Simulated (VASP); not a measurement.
# Sn3Se (Pm-3m) in VASP: notebook, part 2 of 3

VASP 6.6.1. Earlier steps stand in the parts before.

**3. Single point, revPBE**

This run uses another cell than the first one, of 47.25 Å³/atom.

INCAR reads:

```
PREC = Accurate
ENCUT = 500
EDIFF = 1E-6
ISMEAR = -1
SIGMA = 0.1
LREAL = False
LASPH = True
NELM = 120
ALGO = Normal
ISIF = 2
LWAVE = False
LCHARG = False
GGA = RE
NBANDS = 32
GGA_COMPAT = False
```

KPOINTS reads:

```
regular mesh
0
Gamma
  4 4 4
```

POSCAR reads:

```
Sn3Se
1.0
    5.7385983104      0.0000000000      0.0000000000
    0.0000000000      5.7385983104      0.0000000000
    0.0000000000      0.0000000000      5.7385983104
Se Sn
1 3
Direct
    0.0000000000      0.0000000000      0.0000000000
    0.5000000000      0.0000000000      0.0000000000
    0.0000000000      0.0000000000      0.5000000000
    0.0000000000      0.5000000000      0.0000000000
```

Potentials or basis: VASP PAW PBE potentials, release 64 (Se, Sn_d).

The run is started by

```console
> cat potpaw_PBE.64/Se/POTCAR potpaw_PBE.64/Sn_d/POTCAR > POTCAR
> mpirun -np 1 vasp_std > vasp.out
```

OUTCAR:

```text
PREC = Accurate
   ENCUT = 500
   EDIFF = 1E-6
   ISMEAR = -1
   LREAL = False
   LASPH = True
   NELM = 120
   ISIF = 2
   GGA = RE

 ion  position               nearest neighbor table
   1  0.000  0.000  0.000-   2 2.87   3 2.87   4 2.87   3 2.87   4 2.87   2 2.87
   2  0.500  0.000  0.000-   1 2.87   1 2.87
   3  0.000  0.000  0.500-   1 2.87   1 2.87
   4  0.000  0.500  0.000-   1 2.87   1 2.87

  LATTYP: Found a simple cubic cell.
 ALAT       =     5.7385983104

  Lattice vectors:

 A1 = (   5.7385983104,   0.0000000000,   0.0000000000)
 A2 = (   0.0000000000,   5.7385983104,   0.0000000000)
 A3 = (   0.0000000000,   0.0000000000,   5.7385983104)

Analysis of symmetry for initial positions (statically):
=====================================================================
 Subroutine PRICEL returns:
 Original cell was already a primitive cell.

 Routine SETGRP: Setting up the symmetry group for a
 simple cubic supercell.

 Subroutine GETGRP returns: Found 48 space group operations
 (whereof 48 operations were pure point group operations)
 out of a pool of 48 trial point group operations.

The static configuration has the point symmetry O_h .

Analysis of symmetry for dynamics (positions and initial velocities):
=====================================================================
 Subroutine PRICEL returns:
 Original cell was already a primitive cell.

 Routine SETGRP: Setting up the symmetry group for a
 simple cubic supercell.

 Subroutine GETGRP returns: Found 48 space group operations
 (whereof 48 operations were pure point group operations)
 out of a pool of 48 trial point group operations.

The dynamic configuration has the point symmetry O_h .

 Subroutine INISYM returns: Found 48 space group operations
 (whereof 48 operations are pure point group operations),
 and found     1 'primitive' translations

----------------------------------------------------------------------------------------

                                     Primitive cell

  volume of cell :     188.9807

  direct lattice vectors                    reciprocal lattice vectors
     5.738598310  0.000000000  0.000000000     0.174258581  0.000000000  0.000000000
     0.000000000  5.738598310  0.000000000     0.000000000  0.174258581  0.000000000
     0.000000000  0.000000000  5.738598310     0.000000000  0.000000000  0.174258581

  length of vectors
     5.738598310  5.738598310  5.738598310     0.174258581  0.174258581  0.174258581

  position of ions in fractional coordinates (direct lattice)
     0.000000000  0.000000000  0.000000000
     0.500000000  0.000000000  0.000000000
     0.000000000  0.000000000  0.500000000
     0.000000000  0.500000000  0.000000000

  ion indices of the primitive-cell ions
   primitive index   ion index
                 1           1
                 2           2
                 3           3
                 4           4

----------------------------------------------------------------------------------------

 KPOINTS: regular mesh

Automatic generation of k-mesh.
 Grid dimensions read from file:
 generate k-points for:    4    4    4

 Generating k-lattice:

  Cartesian coordinates                     Fractional coordinates (reciprocal lattice)
     0.043564645  0.000000000  0.000000000     0.250000000  0.000000000  0.000000000
     0.000000000  0.043564645  0.000000000     0.000000000  0.250000000  0.000000000
     0.000000000  0.000000000  0.043564645     0.000000000  0.000000000  0.250000000

  Length of vectors
     0.043564645  0.043564645  0.043564645

  Shift w.r.t. Gamma in fractional coordinates (k-lattice)
     0.000000000  0.000000000  0.000000000

 Subroutine IBZKPT returns following result:
 ===========================================

 Found     10 irreducible k-points:

 Following reciprocal coordinates:
            Coordinates               Weight
  0.000000  0.000000  0.000000      1.000000
  0.250000  0.000000  0.000000      6.000000
  0.500000  0.000000  0.000000      3.000000
  0.250000  0.250000  0.000000     12.000000
  0.500000  0.250000  0.000000     12.000000
  0.500000  0.500000  0.000000      3.000000
  0.250000  0.250000  0.250000      8.000000
  0.500000  0.250000  0.250000     12.000000
  0.500000  0.500000  0.250000      6.000000
  0.500000  0.500000  0.500000      1.000000
   k-points           NKPTS =     10   k-points in BZ     NKDIM =     10   number of bands    NBANDS=     32
   number of dos      NEDOS =    301   number of ions     NIONS =      4
   total plane-waves  NPLWV =  74088
   dimension x,y,z NGX =    42 NGY =   42 NGZ =   42
   dimension x,y,z NGXF=    84 NGYF=   84 NGZF=   84
   ions per type =               1   3
   NGX,Y,Z   is equivalent  to a cutoff of  12.17, 12.17, 12.17 a.u.
   NGXF,Y,Z  is equivalent  to a cutoff of  24.33, 24.33, 24.33 a.u.
 SYSTEM =  unknown system
   PREC   = accura    normal or accurate (medium, high low for compatibility)
   ISTART =      0    job   : 0-new  1-cont  2-samecut
   ICHARG =      2    charge: 1-file 2-atom 10-const
   ISPIN  =      1    spin polarized calculation?
   LNONCOLLINEAR =      F non collinear calculations
   LSORBIT =      F    spin-orbit coupling
   LASPH  =      T    aspherical Exc in radial PAW
   ENCUT  =  500.0 eV  36.75 Ry    6.06 a.u.  10.46 10.46 10.46*2*pi/ulx,y,z
   NELM   =    120;   NELMIN=  2; NELMDL= -5     # of ELM steps
   EDIFF  = 0.1E-05   stopping-criterion for ELM
   LREAL  =      F    real-space projection
   EDIFFG = 0.1E-04   stopping-criterion for IOM
   NSW    =      0    number of steps for IOM
   IBRION =     -1    ionic relax: 0-MD 1-quasi-New 2-CG
   NFREE  =      0    steps in history (QN), initial steepest desc. (CG)
   ISIF   =      2    stress and relaxation
   ISYM   =      2    0-nonsym 1-usesym 2-fastsym
   POTIM  = 0.5000    time-step for ionic-motion
   TEBEG  =    0.0;   TEEND  =   0.0 temperature during run
   PSTRESS=    0.0 pullay stress
   NELECT =      48.0000    total number of electrons
   NUPDOWN=      -1.0000    fix difference up-down
   EMIN   =  10.00;   EMAX   =-10.00  energy-range for DOS
   EFERMI =   0.00;   METHOD = LEGACY
   ISMEAR =    -1;   SIGMA  =   0.10  broadening in eV -4-tet -1-fermi 0-gaus
   EFERMI_NEDOS =   21; number of points for ismear=-14 and -15
   IALGO  =     38    algorithm
   IMIX   =      4    mixing-type and parameters
     AMIX     =   0.40;   BMIX     =  1.00
     AMIX_MAG =   1.60;   BMIX_MAG =  1.00
  volume/ion in A,a.u.               =      47.25       318.83
  Fermi-wavevector in a.u.,A,eV,Ry     =   1.036771  1.959213 14.624816  1.074894
  Thomas-Fermi vector in A             =   2.171177
   LORBIT       =      0    0 simple, 1 ext, 2 COOP (PROOUT), +10 PAW based schemes
   GGA     = RE    functional components
   LHFCALC =     F    Hartree Fock is set to
   AEXX    =    0.0000 exact exchange contribution
   IVDW    =     0    specifies the selected vdW correction
   LEPSILON=     F    determine dielectric tensor
   LRPA    =     F    only Hartree local field effects (RPA)
 non-spin polarized calculation
  energy-cutoff  :      500.00
  volume of cell :      188.98
 maximum number of plane-waves:      4828
 NGX is ok and might be reduce to    42

 number of electron      47.9999973 magnetization

 Free energy of the ion-electron system (eV)
  ---------------------------------------------------
  ext. energy  EPLUGINS =         0.00000000
  ---------------------------------------------------
  free energy    TOTEN  =       -11.59114477 eV

  energy without entropy =      -11.48432093  energy(sigma->0) =      -11.53773285

 E-fermi :   2.6234     XC(G=0):  -7.2183

 val. band max:        2.5992881088   @ k =   0.5000   0.2500   0.0000
 cond. band min:       2.6525799093   @ k =   0.5000   0.5000   0.0000
 fundamental gap:      0.0532918005
 Fermi energy:         2.6233982147

 k-point     1 :       0.0000    0.0000    0.0000
  band No.  band energies     occupation
      1     -19.4391      2.00000
      2     -19.3906      2.00000
      3     -19.3906      2.00000
      4     -19.3906      2.00000
      5     -19.3858      2.00000
      6     -19.3858      2.00000
[... 339 lines left out ...]
     31       5.4754      0.00000
     32       5.5878      0.00000

------------------------ aborting loop because EDIFF is reached ----------------------------------------

  FORCE on cell =-STRESS in cart. coord.  units (eV):
  Direction    XX          YY          ZZ          XY          YZ          ZX
  --------------------------------------------------------------------------------------
  -------------------------------------------------------------------------------------
  Total        0.2710375      0.2710375      0.2710375      0.0000000      0.0000000      0.0000000
  in kB        2.2978546      2.2978546      2.2978546      0.0000000      0.0000000      0.0000000
  external PRESSURE =       2.2978546 kB  Pullay stress =       0.0000000 kB

 VOLUME and BASIS-vectors are now :
 -----------------------------------------------------------------------------
  energy-cutoff  :      500.00
  volume of cell :      188.98
      direct lattice vectors                 reciprocal lattice vectors
     5.738598310  0.000000000  0.000000000     0.174258581  0.000000000  0.000000000
     0.000000000  5.738598310  0.000000000     0.000000000  0.174258581  0.000000000
     0.000000000  0.000000000  5.738598310     0.000000000  0.000000000  0.174258581

 POSITION                                       TOTAL-FORCE (eV/Angst)
 -----------------------------------------------------------------------------------
      0.00000      0.00000      0.00000         0.000000      0.000000      0.000000
      2.86930      0.00000      0.00000         0.000000      0.000000      0.000000
      0.00000      0.00000      2.86930         0.000000      0.000000      0.000000
      0.00000      2.86930      0.00000         0.000000      0.000000      0.000000
 -----------------------------------------------------------------------------------
    total drift:                                0.000000      0.000000     -0.000000

  FREE ENERGIE OF THE ION-ELECTRON SYSTEM (eV)
  ---------------------------------------------------
  free  energy   TOTEN  =       -11.5911447659 eV

  energy  without entropy=      -11.4843209284  energy(sigma->0) =      -11.53773285
```

OSZICAR:

```text
N       E                     dE             d eps       ncg     rms          rms(c)
DAV:   1     0.417625765140E+03    0.41763E+03   -0.22975E+04   640   0.171E+03
DAV:   2     0.410442887784E+02   -0.37658E+03   -0.36449E+03   640   0.439E+02
DAV:   3    -0.952590422235E+01   -0.50570E+02   -0.48015E+02   768   0.160E+02
DAV:   4    -0.118676608361E+02   -0.23418E+01   -0.23320E+01   720   0.371E+01
DAV:   5    -0.119402242330E+02   -0.72563E-01   -0.72555E-01   800   0.678E+00    0.391E+00
DAV:   6    -0.116050592922E+02    0.33516E+00   -0.52191E-01   776   0.366E+00    0.242E+00
DAV:   7    -0.115909203366E+02    0.14139E-01   -0.26208E-01   904   0.185E+00    0.913E-01
DAV:   8    -0.115918758649E+02   -0.95553E-03   -0.38371E-02   728   0.120E+00    0.225E-01
DAV:   9    -0.115909963964E+02    0.87947E-03   -0.80967E-03   696   0.478E-01    0.114E-01
DAV:  10    -0.115910215554E+02   -0.25159E-04   -0.10913E-03   816   0.160E-01    0.457E-02
DAV:  11    -0.115911368914E+02   -0.11534E-03   -0.45969E-04   776   0.105E-01    0.222E-02
DAV:  12    -0.115911392604E+02   -0.23689E-05   -0.28342E-05   704   0.244E-02    0.149E-02
DAV:  13    -0.115911438423E+02   -0.45819E-05   -0.11626E-05   592   0.107E-02    0.473E-03
DAV:  14    -0.115911447659E+02   -0.92360E-06   -0.51900E-06   504   0.154E-02
   1 F= -.11591145E+02 E0= -.11537733E+02  d E =-.106824E+00
```

stdout:

```text
POSCAR found type information on POSCAR SeSn
 POSCAR found :  2 types and       4 ions
 scaLAPACK will be used
 -----------------------------------------------------------------------------
|                                                                             |
|                                                                             |
|     You enforced a specific xc type in the INCAR file but a different       |
|     I HOPE YOU KNOW WHAT YOU ARE DOING!                                     |
|                                                                             |
 -----------------------------------------------------------------------------

 LDA part: xc-table for (Slater+PW92), standard interpolation
 POSCAR, INCAR and KPOINTS ok, starting setup
 FFT: planning ... GRIDC
 FFT: planning ... GRID_SOFT
 FFT: planning ... GRID
 WAVECAR not read
 entering main loop
```

Run time: 47 s. Hardware: 1 thread of Intel Xeon (Emerald Rapids), shared host; peak memory 0.28 GiB.

Results:

* Free energy: -11.5911 eV
* Pressure: 0.2 GPa
* Band gap on the k mesh: zero (bands 24 and 25 overlap by 1.63 eV)

Caveat: the PAW data sets were made with another functional, which shifts forces and pressure a little; spin-orbit coupling is left out, which moves the levels of the heavy elements.

**4. Single point, revPBE**

This run uses another cell than the first one, of 46.62 Å³/atom.

INCAR reads:

```
PREC = Accurate
ENCUT = 500
EDIFF = 1E-6
ISMEAR = -1
SIGMA = 0.1
LREAL = F
LASPH = T
NELM = 120
ALGO = Normal
ISIF = 2
LWAVE = F
LCHARG = F
GGA = RE
NBANDS = 32
GGA_COMPAT = F
```

KPOINTS reads:

```
Automatic mesh
0
Gamma
  5 5 5
```

POSCAR reads:

```
Sn3Se
1.0
    5.7131634953      0.0000000000      0.0000000000
    0.0000000000      5.7131634953      0.0000000000
    0.0000000000      0.0000000000      5.7131634953
Se Sn
1 3
Direct
    0.0000000000      0.0000000000      0.0000000000
    0.5000000000      0.0000000000      0.0000000000
    0.0000000000      0.0000000000      0.5000000000
    0.0000000000      0.5000000000      0.0000000000
```

Potentials or basis: VASP PAW PBE potentials, release 64 (Se, Sn_d).

The run is started by

```console
> cat potpaw_PBE.64/Se/POTCAR potpaw_PBE.64/Sn_d/POTCAR > POTCAR
> mpirun -np 1 vasp_std > vasp.out
```

OUTCAR:

```text
PREC = Accurate
   ENCUT = 500
   EDIFF = 1E-6
   ISMEAR = -1
   LREAL = F
   LASPH = T
   NELM = 120
   ISIF = 2
   GGA = RE

 ion  position               nearest neighbor table
   1  0.000  0.000  0.000-   2 2.86   3 2.86   4 2.86   3 2.86   4 2.86   2 2.86
   2  0.500  0.000  0.000-   1 2.86   1 2.86
   3  0.000  0.000  0.500-   1 2.86   1 2.86
   4  0.000  0.500  0.000-   1 2.86   1 2.86

  LATTYP: Found a simple cubic cell.
 ALAT       =     5.7131634953

  Lattice vectors:

 A1 = (   5.7131634953,   0.0000000000,   0.0000000000)
 A2 = (   0.0000000000,   5.7131634953,   0.0000000000)
 A3 = (   0.0000000000,   0.0000000000,   5.7131634953)

Analysis of symmetry for initial positions (statically):
=====================================================================
 Subroutine PRICEL returns:
 Original cell was already a primitive cell.

 Routine SETGRP: Setting up the symmetry group for a
 simple cubic supercell.

 Subroutine GETGRP returns: Found 48 space group operations
 (whereof 48 operations were pure point group operations)
[... 150 lines left out ...]

  energy without entropy =      -11.73509650  energy(sigma->0) =      -11.77422769

 E-fermi :   2.5812     XC(G=0):  -7.2758

 val. band max:        2.3238444457   @ k =   0.4000   0.2000   0.2000
 cond. band min:       2.6562579840   @ k =   0.4000   0.0000   0.0000
 fundamental gap:      0.3324135383
 Fermi energy:         2.5812118734

 k-point     1 :       0.0000    0.0000    0.0000
  band No.  band energies     occupation
      1     -19.3318      2.00000
      2     -19.2835      2.00000
      3     -19.2835      2.00000
      4     -19.2835      2.00000
      5     -19.2737      2.00000
      6     -19.2737      2.00000
[... 339 lines left out ...]
     31       5.3627      0.00000
     32       5.9487      0.00000

------------------------ aborting loop because EDIFF is reached ----------------------------------------

  FORCE on cell =-STRESS in cart. coord.  units (eV):
  Direction    XX          YY          ZZ          XY          YZ          ZX
  --------------------------------------------------------------------------------------
  -------------------------------------------------------------------------------------
  Total        0.0045748      0.0045748      0.0045748      0.0000000      0.0000000      0.0000000
  in kB        0.0393056      0.0393056      0.0393056      0.0000000      0.0000000      0.0000000
  external PRESSURE =       0.0393056 kB  Pullay stress =       0.0000000 kB

 VOLUME and BASIS-vectors are now :
 -----------------------------------------------------------------------------
  energy-cutoff  :      500.00
  volume of cell :      186.48
      direct lattice vectors                 reciprocal lattice vectors
     5.713163495  0.000000000  0.000000000     0.175034375  0.000000000  0.000000000
     0.000000000  5.713163495  0.000000000     0.000000000  0.175034375  0.000000000
     0.000000000  0.000000000  5.713163495     0.000000000  0.000000000  0.175034375

 POSITION                                       TOTAL-FORCE (eV/Angst)
 -----------------------------------------------------------------------------------
      0.00000      0.00000      0.00000         0.000000      0.000000      0.000000
      2.85658      0.00000      0.00000         0.000000      0.000000      0.000000
      0.00000      0.00000      2.85658         0.000000      0.000000      0.000000
      0.00000      2.85658      0.00000         0.000000      0.000000      0.000000
 -----------------------------------------------------------------------------------
    total drift:                                0.000000      0.000000     -0.000000

  FREE ENERGIE OF THE ION-ELECTRON SYSTEM (eV)
  ---------------------------------------------------
  free  energy   TOTEN  =       -11.8133588835 eV

  energy  without entropy=      -11.7350965038  energy(sigma->0) =      -11.77422769
```

stdout:

```text
POSCAR found type information on POSCAR SeSn
 POSCAR found :  2 types and       4 ions
 scaLAPACK will be used
 -----------------------------------------------------------------------------
|                                                                             |
|                                                                             |
|     You enforced a specific xc type in the INCAR file but a different       |
|     I HOPE YOU KNOW WHAT YOU ARE DOING!                                     |
|                                                                             |
 -----------------------------------------------------------------------------

 LDA part: xc-table for (Slater+PW92), standard interpolation
 POSCAR, INCAR and KPOINTS ok, starting setup
 FFT: planning ... GRIDC
 FFT: planning ... GRID_SOFT
 FFT: planning ... GRID
 WAVECAR not read
 entering main loop
```

Wall time 98 s (1 thread of Intel Xeon (Emerald Rapids), shared host); peak memory 0.27 GiB.

Results:

- Free energy: -11.8134 eV
- Pressure: 0.0 GPa
- Band gap on the k mesh: zero (bands 24 and 25 overlap by 2.21 eV)

Caveat: the PAW data sets were made with another functional, which shifts forces and pressure a little; spin-orbit coupling is left out, which moves the levels of the heavy elements.

[end of part 2 of 3]

The gap in the log of VASP goes by the Fermi energy; the results here count the filled bands.